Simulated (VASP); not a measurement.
Wanted: the native input for a VASP 6.6.1 run.

* Task: single point
* Functional: r2SCAN
* Potentials or basis: VASP PAW PBE potentials, release 64 (Zn, S)
* Cutoff: 520 eV
* k mesh: 7 × 7 × 2
* Occupations: gaussian, width 0.05 eV
* Spin: no spin polarisation
* Dipole correction: no
* Further INCAR settings: ALGO = Normal; EDIFF = 1e-07; NBANDS = 46

Crystal: ZnS.

```xyz
8
Lattice="-3.8110 0.0000 0.0000 -1.9055 -3.3004 0.0000 -0.9529 -0.5502 12.4680" Properties=species:S:1:pos:R:3 pbc="T T T"
Zn   -1.9055   -1.1001    8.1510
Zn   -1.9055   -1.1001    1.9170
Zn   -3.8110   -2.2003   11.2680
Zn   -3.8110   -2.2003    5.0340
S    -1.9055   -1.1001   10.5510
S    -1.9055   -1.1001    4.3170
S    -3.8110   -2.2003    1.2000
S    -3.8110   -2.2003    7.4340
```

This cell differs from its parent crystal: the part above a cut slid along it.

These files were run (other wordings do the same):

POSCAR

```
ZnS
1.0
   -3.8109987816      0.0000000000      0.0000000000
   -1.9054993908     -3.3004217586      0.0000000000
   -0.9529402453     -0.5501803072     12.4680000000
Zn S
4 4
Direct
    0.2243532083      0.2243532083      0.6537500000
    0.3077032083      0.3077032083      0.1537500000
    0.5160115417      0.5160115417      0.9037500000
    0.5993615417      0.5993615417      0.4037500000
    0.1922634583      0.1922634583      0.8462500000
    0.2756134583      0.2756134583      0.3462500000
    0.6506217917      0.6506217917      0.0962500000
    0.5672717917      0.5672717917      0.5962500000
```

INCAR.step1

```
PREC     = Accurate       # precision mode
ENCUT    = 520            # plane-wave cutoff, eV
ISMEAR   = 0              # smearing method
SIGMA    = 0.05           # smearing width, eV
LREAL    = F              # projectors in reciprocal space
LASPH    = T              # aspherical terms in the spheres
NELM     = 100            # most SCF steps
NBANDS   = 46             # bands
GGA      = PE             # functional
ALGO     = Normal         # electronic algorithm
EDIFF    = 1E-4           # SCF threshold, eV
LWAVE    = T              # write WAVECAR
LCHARG   = F              # write CHGCAR
```

INCAR.step2

```
PREC     = Accurate       # precision mode
ENCUT    = 520            # plane-wave cutoff, eV
EDIFF    = 1E-7           # SCF threshold, eV
ISMEAR   = 0              # smearing method
SIGMA    = 0.05           # smearing width, eV
LREAL    = F              # projectors in reciprocal space
LASPH    = T              # aspherical terms in the spheres
NELM     = 100            # most SCF steps
ALGO     = Normal         # electronic algorithm
ISIF     = 2              # what is computed and relaxed
LWAVE    = F              # write WAVECAR
LCHARG   = T              # write CHGCAR
METAGGA  = R2SCAN         # meta-GGA
LMIXTAU  = T            
LELF     = T              # ELF
LVHAR    = T            
NBANDS   = 46             # bands
ISTART   = 1
```

KPOINTS

```
Automatic mesh
0
Gamma
  7 7 2
```

Potentials or basis: VASP PAW PBE potentials, release 64 (Zn, S).

Launch:

```console
$ cat potpaw_PBE.64/Zn/POTCAR potpaw_PBE.64/S/POTCAR > POTCAR
$ cp INCAR.step1 INCAR
$ mpirun -np 1 vasp_std > vasp.out
$ cp INCAR.step2 INCAR
$ mpirun -np 1 vasp_std > vasp.out
```

It gave:

```json
{
 "Pressure": "-0.2 GPa",
 "Largest force": "0.746 eV/Å",
 "Band gap on the k mesh": "2.51 eV"
}
```

Caveat: the cell differs from its parent crystal (the part above a cut slid along it); the PAW data sets were made with another functional, which shifts forces and pressure a little.

Run time: 17 min on 1 thread of Intel Xeon 8259CL, with other jobs on the host, peak memory 0.4 GiB.
